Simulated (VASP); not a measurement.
# TiB2 (P6/mmm) in VASP: notebook

TiB2 is run at these levels: PBEsol; tasks: single point.

Program: VASP 6.6.1. These are calculated values, not measurements. Logs are shortened: lines on timing, memory, paths and dates and some standing lists are left out, and cuts for length are marked.

### Step 1. The cell of the first run

Symmetry: P6/mmm, No. 191, hexagonal system. Conventional cell: a = 2.878 Å, b = 2.878 Å, c = 3.577 Å, α = 90.00°, β = 90.00°, γ = 120.00°. Ti (site symmetry 6/mmm) has 12 B at 2.44 Å and 6 Ti at 2.88 Å within 3.2 Å. Within 2.2 Å of B (site symmetry -6m2) lie 3 B at 1.66 Å.

### Step 2. Single point, PBEsol

Contents of INCAR:

```
ALGO = Normal
EDIFF = 1E-6
ENCUT = 500
GGA = PS
GGA_COMPAT = False
ISIF = 2
ISMEAR = -1
LASPH = True
LCHARG = False
LREAL = False
LWAVE = False
NBANDS = 16
NELM = 120
PREC = Accurate
SIGMA = 0.1
```

Contents of KPOINTS:

```
k-points
0
Gamma
  13 13 11
```

Contents of POSCAR:

```
TiB2
1.0
    2.8777400000      0.0000000000      0.0000000000
   -1.4388700000      2.4921920000      0.0000000000
    0.0000000000      0.0000000000      3.5771745152
Ti B
1 2
Direct
    0.0000000000      0.0000000000      0.0000000000
    0.3333333333      0.6666666667      0.5000000000
    0.6666666667      0.3333333333      0.5000000000
```

Potentials or basis: VASP PAW PBE potentials, release 64 (Ti_sv, B).

The run is started by

```sh
$ cat potpaw_PBE.64/Ti_sv/POTCAR potpaw_PBE.64/B/POTCAR > POTCAR
$ mpirun -np 1 vasp_std > vasp.out
```

OUTCAR:

```text
EDIFF = 1E-6
   ENCUT = 500
   GGA = PS
   ISIF = 2
   ISMEAR = -1
   LASPH = True
   LREAL = False
   NELM = 120
   PREC = Accurate

 ion  position               nearest neighbor table
   1  0.000  0.000  0.000-   2 2.44   2 2.44   3 2.44   3 2.44   2 2.44   3 2.44   2 2.44   3 2.44
                             3 2.44   3 2.44   2 2.44   2 2.44
   2  0.333  0.667  0.500-   3 1.66   3 1.66   3 1.66   1 2.44   1 2.44   1 2.44   1 2.44   1 2.44
                             1 2.44
   3  0.667  0.333  0.500-   2 1.66   2 1.66   2 1.66   1 2.44   1 2.44   1 2.44   1 2.44   1 2.44
                             1 2.44

  LATTYP: Found a hexagonal cell.
 ALAT       =     2.8777400000
 C/A-ratio  =     1.2430499334

  Lattice vectors:

 A1 = (   2.8777400000,   0.0000000000,   0.0000000000)
 A2 = (  -1.4388700000,   2.4921920000,   0.0000000000)
 A3 = (   0.0000000000,   0.0000000000,   3.5771745152)

Analysis of symmetry for initial positions (statically):
=====================================================================
 Subroutine PRICEL returns:
 Original cell was already a primitive cell.

 Routine SETGRP: Setting up the symmetry group for a
 hexagonal supercell.

 Subroutine GETGRP returns: Found 24 space group operations
 (whereof 24 operations were pure point group operations)
 out of a pool of 24 trial point group operations.

The static configuration has the point symmetry D_6h.

Analysis of symmetry for dynamics (positions and initial velocities):
=====================================================================
 Subroutine PRICEL returns:
 Original cell was already a primitive cell.

 Routine SETGRP: Setting up the symmetry group for a
 hexagonal supercell.

 Subroutine GETGRP returns: Found 24 space group operations
 (whereof 24 operations were pure point group operations)
 out of a pool of 24 trial point group operations.

The dynamic configuration has the point symmetry D_6h.

 Subroutine INISYM returns: Found 24 space group operations
 (whereof 24 operations are pure point group operations),
 and found     1 'primitive' translations

----------------------------------------------------------------------------------------

                                     Primitive cell

  volume of cell :      25.6551

[... 87 lines left out ...]
   LASPH  =      T    aspherical Exc in radial PAW
   ENCUT  =  500.0 eV  36.75 Ry    6.06 a.u.   5.25  5.25  6.52*2*pi/ulx,y,z
   NELM   =    120;   NELMIN=  2; NELMDL= -5     # of ELM steps
   EDIFF  = 0.1E-05   stopping-criterion for ELM
   LREAL  =      F    real-space projection
   EDIFFG = 0.1E-04   stopping-criterion for IOM
   NSW    =      0    number of steps for IOM
   IBRION =     -1    ionic relax: 0-MD 1-quasi-New 2-CG
   NFREE  =      0    steps in history (QN), initial steepest desc. (CG)
   ISIF   =      2    stress and relaxation
   ISYM   =      2    0-nonsym 1-usesym 2-fastsym
   POTIM  = 0.5000    time-step for ionic-motion
   TEBEG  =    0.0;   TEEND  =   0.0 temperature during run
   PSTRESS=    0.0 pullay stress
   NELECT =      18.0000    total number of electrons
   NUPDOWN=      -1.0000    fix difference up-down
   EMIN   =  10.00;   EMAX   =-10.00  energy-range for DOS
   EFERMI =   0.00;   METHOD = LEGACY
   ISMEAR =    -1;   SIGMA  =   0.10  broadening in eV -4-tet -1-fermi 0-gaus
   EFERMI_NEDOS =   21; number of points for ismear=-14 and -15
   IALGO  =     38    algorithm
   IMIX   =      4    mixing-type and parameters
     AMIX     =   0.40;   BMIX     =  1.00
     AMIX_MAG =   1.60;   BMIX_MAG =  1.00
  volume/ion in A,a.u.               =       8.55        57.71
  Fermi-wavevector in a.u.,A,eV,Ry     =   1.454704  2.748992 28.792152  2.116163
  Thomas-Fermi vector in A             =   2.571824
   LORBIT       =      0    0 simple, 1 ext, 2 COOP (PROOUT), +10 PAW based schemes
   GGA     = PS    functional components
   LHFCALC =     F    Hartree Fock is set to
   AEXX    =    0.0000 exact exchange contribution
   IVDW    =     0    specifies the selected vdW correction
   LEPSILON=     F    determine dielectric tensor
   LRPA    =     F    only Hartree local field effects (RPA)
 non-spin polarized calculation
  energy-cutoff  :      500.00
  volume of cell :       25.66
 maximum number of plane-waves:       666
 NGX is ok and might be reduce to    24

 number of electron      18.0000003 magnetization

 Free energy of the ion-electron system (eV)
  ---------------------------------------------------
  ext. energy  EPLUGINS =         0.00000000
  ---------------------------------------------------
  free energy    TOTEN  =       -25.21498704 eV

  energy without entropy =      -25.20347452  energy(sigma->0) =      -25.20923078

 E-fermi :   9.7269     XC(G=0): -12.8386

 val. band max:        9.6267731317   @ k =   0.1538   0.1538   0.1818
 cond. band min:       9.7293264150   @ k =   0.0769   0.0769   0.4545
 fundamental gap:      0.1025532833
 Fermi energy:         9.7269474720

 k-point     1 :       0.0000    0.0000    0.0000
  band No.  band energies     occupation
      1     -47.0449      2.00000
      2     -23.5668      2.00000
      3     -23.0328      2.00000
      4     -23.0328      2.00000
      5      -3.7821      2.00000
      6       5.9896      2.00000
[... 433 lines left out ...]
      3     -23.1674      2.00000
      4     -23.0626      2.00000
      5      -3.2287      2.00000
      6       5.4856      2.00000
[... 8 lines left out ...]
     15      18.2502      0.00000
     16      18.9193      0.00000

 [... further k-points ...]

------------------------ aborting loop because EDIFF is reached ----------------------------------------

  FORCE on cell =-STRESS in cart. coord.  units (eV):
  Direction    XX          YY          ZZ          XY          YZ          ZX
  --------------------------------------------------------------------------------------
  -------------------------------------------------------------------------------------
  Total        4.2463944      4.2463810     -6.4868589      0.0000000     -0.0000000      0.0000000
  in kB      265.1903618    265.1895222   -405.1089657      0.0000000     -0.0000000      0.0000000
  external PRESSURE =      41.7569727 kB  Pullay stress =       0.0000000 kB

 VOLUME and BASIS-vectors are now :
 -----------------------------------------------------------------------------
  energy-cutoff  :      500.00
  volume of cell :       25.66
      direct lattice vectors                 reciprocal lattice vectors
     2.877740000  0.000000000  0.000000000     0.347494909  0.200626597  0.000000000
    -1.438870000  2.492192000  0.000000000     0.000000000  0.401253194  0.000000000
     0.000000000  0.000000000  3.577174515     0.000000000  0.000000000  0.279550242

 POSITION                                       TOTAL-FORCE (eV/Angst)
 -----------------------------------------------------------------------------------
      0.00000      0.00000      0.00000        -0.000000      0.000000      0.000000
     -0.00000      1.66146      1.78859        -0.000000     -0.000000     -0.000000
      1.43887      0.83073      1.78859         0.000000      0.000000      0.000000
 -----------------------------------------------------------------------------------
    total drift:                               -0.000000      0.000000     -0.000000

  FREE ENERGIE OF THE ION-ELECTRON SYSTEM (eV)
  ---------------------------------------------------
  free  energy   TOTEN  =       -25.2149870419 eV

  energy  without entropy=      -25.2034745207  energy(sigma->0) =      -25.20923078
```

stdout:

```text
POSCAR found type information on POSCAR TiB
 POSCAR found :  2 types and       3 ions
 scaLAPACK will be used
 -----------------------------------------------------------------------------
|                                                                             |
|                                                                             |
|     You enforced a specific xc type in the INCAR file but a different       |
|     I HOPE YOU KNOW WHAT YOU ARE DOING!                                     |
|                                                                             |
 -----------------------------------------------------------------------------

 LDA part: xc-table for (Slater+PW92), standard interpolation
 POSCAR, INCAR and KPOINTS ok, starting setup
 FFT: planning ... GRIDC
 FFT: planning ... GRID_SOFT
 FFT: planning ... GRID
 WAVECAR not read
 entering main loop
```

Wall time 38 s (1 thread of Intel Xeon 8481C, shared host); peak memory 0.18 GiB.

What came out:

| Property | Result |
| --- | --- |
| Free energy | -25.2150 eV |
| Pressure | 4.2 GPa |
| Band gap on the k mesh | zero (bands 9 and 10 overlap by 0.44 eV) |

Levels at points of the mesh, in eV from the Fermi level:
| k point | band 7 | band 8 | band 9 | band 10 | band 11 | band 12 |
| --- | --- | --- | --- | --- | --- | --- |
| (0.00, 0.00, 0.00) | -2.52 | -1.41 | -1.41 | 2.08 | 2.08 | 2.97 |

Caveat: the stress differs along the axes, from -41 to 27 GPa; the PAW data sets were made with another functional, which shifts forces and pressure a little.

### Step 3. Single point, PBEsol

Contents of INCAR:

```
  ALGO = Normal
  EDIFF = 1E-6
  ENCUT = 500
  GGA = PS
  GGA_COMPAT = F
  ISIF = 2
  ISMEAR = -1
  LASPH = T
  LCHARG = F
  LREAL = F
  LWAVE = F
  NBANDS = 16
  NELM = 120
  PREC = Accurate
  SIGMA = 0.1
```

KPOINTS is that of step 2.

Contents of POSCAR:

```
TiB2
1.0
    3.0796866667      0.0000000000      0.0000000000
   -1.5398433333      2.6670826667      0.0000000000
    0.0000000000      0.0000000000      3.1234184359
Ti B
1 2
Direct
    0.0000000000      0.0000000000      0.0000000000
    0.3333333333      0.6666666667      0.5000000000
    0.6666666667      0.3333333333      0.5000000000
```

Potentials or basis: VASP PAW PBE potentials, release 64 (Ti_sv, B).

The run is started by

```sh
$ cat potpaw_PBE.64/Ti_sv/POTCAR potpaw_PBE.64/B/POTCAR > POTCAR
$ mpirun -np 1 vasp_std > vasp.out
```

OUTCAR:

```text
EDIFF = 1E-6
   ENCUT = 500
   GGA = PS
   ISIF = 2
   ISMEAR = -1
   LASPH = T
   LREAL = F
   NELM = 120
   PREC = Accurate

 ion  position               nearest neighbor table
   1  0.000  0.000  0.000-   2 2.37   2 2.37   3 2.37   3 2.37   2 2.37   3 2.37   2 2.37   3 2.37
                             3 2.37   3 2.37   2 2.37   2 2.37
   2  0.333  0.667  0.500-   3 1.78   3 1.78   3 1.78   1 2.37   1 2.37   1 2.37   1 2.37   1 2.37
                             1 2.37
   3  0.667  0.333  0.500-   2 1.78   2 1.78   2 1.78   1 2.37   1 2.37   1 2.37   1 2.37   1 2.37
                             1 2.37

  LATTYP: Found a hexagonal cell.
 ALAT       =     3.0796866667
 C/A-ratio  =     1.0142000710

  Lattice vectors:

 A1 = (   3.0796866667,   0.0000000000,   0.0000000000)
 A2 = (  -1.5398433333,   2.6670826667,   0.0000000000)
 A3 = (   0.0000000000,   0.0000000000,   3.1234184359)

Analysis of symmetry for initial positions (statically):
=====================================================================
 Subroutine PRICEL returns:
 Original cell was already a primitive cell.

 Routine SETGRP: Setting up the symmetry group for a
 hexagonal supercell.

 Subroutine GETGRP returns: Found 24 space group operations
 (whereof 24 operations were pure point group operations)
 out of a pool of 24 trial point group operations.

The static configuration has the point symmetry D_6h.

Analysis of symmetry for dynamics (positions and initial velocities):
=====================================================================
 Subroutine PRICEL returns:
 Original cell was already a primitive cell.

 Routine SETGRP: Setting up the symmetry group for a
 hexagonal supercell.

 Subroutine GETGRP returns: Found 24 space group operations
 (whereof 24 operations were pure point group operations)
[... 120 lines left out ...]
   EFERMI_NEDOS =   21; number of points for ismear=-14 and -15
   IALGO  =     38    algorithm
   IMIX   =      4    mixing-type and parameters
     AMIX     =   0.40;   BMIX     =  1.00
     AMIX_MAG =   1.60;   BMIX_MAG =  1.00
  volume/ion in A,a.u.               =       8.55        57.71
  Fermi-wavevector in a.u.,A,eV,Ry     =   1.454704  2.748992 28.792152  2.116163
  Thomas-Fermi vector in A             =   2.571824
   LORBIT       =      0    0 simple, 1 ext, 2 COOP (PROOUT), +10 PAW based schemes
   GGA     = PS    functional components
   LHFCALC =     F    Hartree Fock is set to
   AEXX    =    0.0000 exact exchange contribution
   IVDW    =     0    specifies the selected vdW correction
   LEPSILON=     F    determine dielectric tensor
   LRPA    =     F    only Hartree local field effects (RPA)
 non-spin polarized calculation
  energy-cutoff  :      500.00
  volume of cell :       25.66
 maximum number of plane-waves:       668
 NGX is ok and might be reduce to    24

 number of electron      17.9999996 magnetization

 Free energy of the ion-electron system (eV)
  ---------------------------------------------------
  ext. energy  EPLUGINS =         0.00000000
  ---------------------------------------------------
  free energy    TOTEN  =       -25.75214357 eV

  energy without entropy =      -25.74006994  energy(sigma->0) =      -25.74610676

 E-fermi :   9.8981     XC(G=0): -12.8818

 val. band max:        9.7880509362   @ k =   0.0769   0.0000   0.3636
 cond. band min:       9.9003687767   @ k =   0.0769   0.0000   0.2727
 fundamental gap:      0.1123178405
 Fermi energy:         9.8981313537

 k-point     1 :       0.0000    0.0000    0.0000
  band No.  band energies     occupation
      1     -46.7135      2.00000
      2     -23.1274      2.00000
      3     -22.8978      2.00000
      4     -22.8977      2.00000
      5      -3.4871      2.00000
      6       7.0017      2.00000
[... 433 lines left out ...]
      3     -22.9765      2.00000
      4     -22.9143      2.00000
      5      -2.9331      2.00000
      6       5.9188      2.00000
[... 8 lines left out ...]
     15      17.2481      0.00000
     16      17.6575      0.00000

 [... further k-points ...]

------------------------ aborting loop because EDIFF is reached ----------------------------------------

  FORCE on cell =-STRESS in cart. coord.  units (eV):
  Direction    XX          YY          ZZ          XY          YZ          ZX
  --------------------------------------------------------------------------------------
  -------------------------------------------------------------------------------------
  Total       -1.9028475     -1.9028415      0.8055547     -0.0000000     -0.0000000     -0.0000000
  in kB     -118.8341834   -118.8338072     50.3074666     -0.0000000     -0.0000000     -0.0000000
  external PRESSURE =     -62.4535080 kB  Pullay stress =       0.0000000 kB

 VOLUME and BASIS-vectors are now :
 -----------------------------------------------------------------------------
  energy-cutoff  :      500.00
  volume of cell :       25.66
      direct lattice vectors                 reciprocal lattice vectors
     3.079686667  0.000000000  0.000000000     0.324708358  0.187470755  0.000000000
    -1.539843333  2.667082667  0.000000000     0.000000000  0.374941509  0.000000000
     0.000000000  0.000000000  3.123418436     0.000000000  0.000000000  0.320162034

 POSITION                                       TOTAL-FORCE (eV/Angst)
 -----------------------------------------------------------------------------------
      0.00000      0.00000      0.00000         0.000000     -0.000000      0.000000
     -0.00000      1.77806      1.56171        -0.000000     -0.000000      0.000000
      1.53984      0.88903      1.56171         0.000000      0.000000      0.000000
 -----------------------------------------------------------------------------------
    total drift:                               -0.000000      0.000000      0.000000

  FREE ENERGIE OF THE ION-ELECTRON SYSTEM (eV)
  ---------------------------------------------------
  free  energy   TOTEN  =       -25.7521435739 eV

  energy  without entropy=      -25.7400699405  energy(sigma->0) =      -25.74610676
```

It took 29 s on 1 thread of Intel Xeon 8481C, shared host; peak memory 0.17 GiB.

Results:

```yaml
Free_energy: -25.7521 eV
Pressure: -6.2 GPa
Band_gap_on_the_k_mesh: zero (bands 9 and 10 overlap by 0.72 eV)
```

Stress tensor (GPa, compression positive):
```
-11.88   0.00   0.00
  0.00 -11.88   0.00
  0.00   0.00   5.03
```

Levels at points of the mesh, in eV from the Fermi level:
| k point | band 7 | band 8 | band 9 | band 10 | band 11 | band 12 |
| --- | --- | --- | --- | --- | --- | --- |
| (0.00, 0.00, 0.00) | -2.90 | -2.01 | -1.70 | 1.96 | 1.96 | 4.01 |

Caveat: the stress differs along the axes, from -12 to 5 GPa; the PAW data sets were made with another functional, which shifts forces and pressure a little.

### Step 4. Single point, PBEsol

Contents of INCAR:

```
PREC     = Accurate       # precision mode
ENCUT    = 500            # plane-wave cutoff, eV
EDIFF    = 1E-6           # SCF threshold, eV
ISMEAR   = -1             # smearing method
SIGMA    = 0.1            # smearing width, eV
LREAL    = False          # projectors in reciprocal space
LASPH    = True           # aspherical terms in the spheres
NELM     = 120            # most SCF steps
ALGO     = Normal         # electronic algorithm
ISIF     = 2              # what is computed and relaxed
LWAVE    = False          # write WAVECAR
LCHARG   = True           # write CHGCAR
GGA      = PS             # functional
LELF     = True           # ELF
LVHAR    = True         
NBANDS   = 16             # bands
GGA_COMPAT= False
```

Contents of KPOINTS:

```
Automatic mesh
0
Gamma
  13 13 11
```

Contents of POSCAR:

```
TiB2
1.0
    2.9282266667      0.0000000000      0.0000000000
   -1.4641133333      2.5359146667      0.0000000000
    0.0000000000      0.0000000000      3.4548870392
Ti B
1 2
Direct
    0.0000000000      0.0000000000      0.0000000000
    0.3333333333      0.6666666667      0.5000000000
    0.6666666667      0.3333333333      0.5000000000
```

The run is started by

```sh
$ cat potpaw_PBE.64/Ti_sv/POTCAR potpaw_PBE.64/B/POTCAR > POTCAR
$ mpirun -np 1 vasp_std > vasp.out
```

Wall time 28 s (1 thread of Intel Xeon 8481C, shared host); peak memory 0.18 GiB.

It converged, with:

| Item | Value |
| --- | --- |
| Free energy | -25.5290 eV |
| Pressure | 0.5 GPa |
| Band gap on the k mesh | zero (bands 9 and 10 overlap by 0.82 eV) |

Stress tensor (GPa, compression positive):
```
 15.62   0.00   0.00
  0.00  15.62   0.00
  0.00   0.00 -29.84
```

Levels at points of the mesh, in eV from the Fermi level:
| k point | band 6 | band 7 | band 8 | band 9 | band 10 | band 11 | band 12 | band 13 |
| --- | --- | --- | --- | --- | --- | --- | --- | --- |
| (0.00, 0.00, 0.00) | -3.35 | -2.43 | -1.87 | -1.87 | 1.93 | 1.93 | 3.13 | 3.13 |

Caveat: the stress differs along the axes, from -30 to 16 GPa; the PAW data sets were made with another functional, which shifts forces and pressure a little.

### Step 5. Summary

```tsv
cell	gap on the mesh (eV)	pressure (GPa)
a = 2.878, b = 2.878, c = 3.577 Å, angles 90.0, 90.0, 120.0°, 3 atoms	none	4.2
a = 3.080, b = 3.080, c = 3.123 Å, angles 90.0, 90.0, 120.0°, 3 atoms	none	-6.2
a = 2.928, b = 2.928, c = 3.455 Å, angles 90.0, 90.0, 120.0°, 3 atoms	none	0.5
```

Alike in all rows: task single point; level PBEsol; potentials or basis VASP PAW PBE potentials, release 64 (Ti_sv, B); no spin polarisation; k mesh 13 × 13 × 11; cutoff (eV) 500; smearing fermi-dirac 0.1 eV.

Caveats: the PAW data sets were made with another functional, which shifts forces and pressure a little; the stress differs along the axes, from -41 to 27 GPa (at least some runs); the stress differs along the axes, from -12 to 5 GPa (at least some runs); the stress differs along the axes, from -30 to 16 GPa (at least some runs).

Total energies depend on the potentials used, so only differences within one code and one set of settings carry meaning.

The gap in the log of VASP goes by the Fermi energy; the results here count the filled bands.